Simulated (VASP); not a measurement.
The system is HgTe.

```xyz
2
Lattice="4.4972 0.0000 0.0000 2.2486 3.8947 0.0000 2.2486 1.2982 3.6719" Properties=species:S:1:pos:R:3 pbc="T T T"
Hg    6.6836    1.4151    3.6370
Te    4.4609    2.6131    1.8710
```

This cell differs from its parent crystal: atoms moved at random.

```yaml
Program: VASP 6.6.1
Task: relaxation of the atoms
Functional: PBE
Potentials_or_basis: VASP PAW PBE potentials, release 64 (Hg, Te)
Cutoff: 520 eV
k_mesh: 7 × 7 × 7
Occupations: fermi-dirac, width 0.05 eV
Spin: no spin polarisation
```

At the start: pressure -3.5 GPa; volume 32.16 Å³/atom.

Q: How do energy, volume and symmetry change on relaxing?

A: Over 6 steps the energy falls by 2.5 meV/atom; space group Fm-3m (No. 225, to 0.05 Å).

Step by step:
```csv
step,energy change (eV),largest force (eV/Å),pressure (GPa)
1,0.0000,0.0822,-3.50
2,-0.0006,0.0769,-3.52
3,-0.0023,0.0607,-3.57
4,-0.0044,0.0295,-3.64
5,-0.0043,0.0329,-3.64
6,-0.0051,0.0038,-3.66
```

Final structure:
```cif
data_structure
_symmetry_space_group_name_H-M 'P 1'
_symmetry_Int_Tables_number 1
_cell_length_a 4.4972
_cell_length_b 4.4972
_cell_length_c 4.4972
_cell_angle_alpha 60.000
_cell_angle_beta 60.000
_cell_angle_gamma 60.000
_cell_volume 64.31
loop_
_atom_site_label
_atom_site_type_symbol
_atom_site_fract_x
_atom_site_fract_y
_atom_site_fract_z
_atom_site_occupancy
Hg1 Hg 0.98068 0.01750 0.00023 1
Te1 Te 0.48026 0.51677 0.49980 1
```

Caveat: the cell differs from its parent crystal (atoms moved at random).

The PBE relaxation behind this (2 atoms in its input) needed 9.2 min of wall time on one MPI rank of Intel Xeon Platinum 8375C (Ice Lake). The command was `mpirun -np 1 vasp_std > vasp.out`. The host was shared with other jobs, which can slow a run.
